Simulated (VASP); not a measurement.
Here is a VASP 6.6.1 calculation.

The input INCAR:

```
SYSTEM = LiInIr
ALGO = Normal
EDIFF = 1E-6
ENCUT = 520
GGA = PS
ISIF = 2
ISMEAR = -1
IVDW = 12
LASPH = .TRUE.
LCHARG = .TRUE.
LELF = .TRUE.
LREAL = .FALSE.
LVHAR = .TRUE.
LWAVE = .FALSE.
NBANDS = 20
NELM = 100
PREC = Accurate
SIGMA = 0.1
```

File KPOINTS:

```
k-points
0
G
  9 9 12
  0 0 0
```

File POSCAR:

```
LiInIr
1.0
    4.3637390000     -0.0436373900     -0.0436373900
   -2.2196600900      3.8009276900     -0.0159724000
   -0.0290423800     -0.0290423800      2.9042380000
Li In Ir
1 1 1
Direct
    0.0000000000      0.0000000000      0.0000000000
    0.3333333333      0.6666666667      0.5000000000
    0.6666666667      0.3333333333      0.0000000000
```

Potentials or basis: VASP PAW PBE potentials, release 64 (Li_sv, In_d, Ir).

The run is started by

```sh
$ cat potpaw_PBE.64/Li_sv/POTCAR potpaw_PBE.64/In_d/POTCAR potpaw_PBE.64/Ir/POTCAR > POTCAR
$ mpirun -np 1 vasp_std > vasp.out
```

Question: What does it give for the largest force?

Answer: 0.030 eV/Å.

Question: What does it give for the dispersion energy per atom?

Answer: -0.436 eV.

Forces in eV/Å, atoms in the order of the input:
```
Li  -0.029 -0.001  0.005
In   0.005  0.002  0.005
Ir   0.024 -0.002 -0.010
```

Caveat: three body term missing; the PAW data sets were made with another functional, which shifts forces and pressure a little.

Cost: the PBEsol+D3(BJ) single point behind this (3 atoms in its input) took 8.2 min of wall time on one MPI rank of virtual AMD Turin. The host was shared with other jobs.
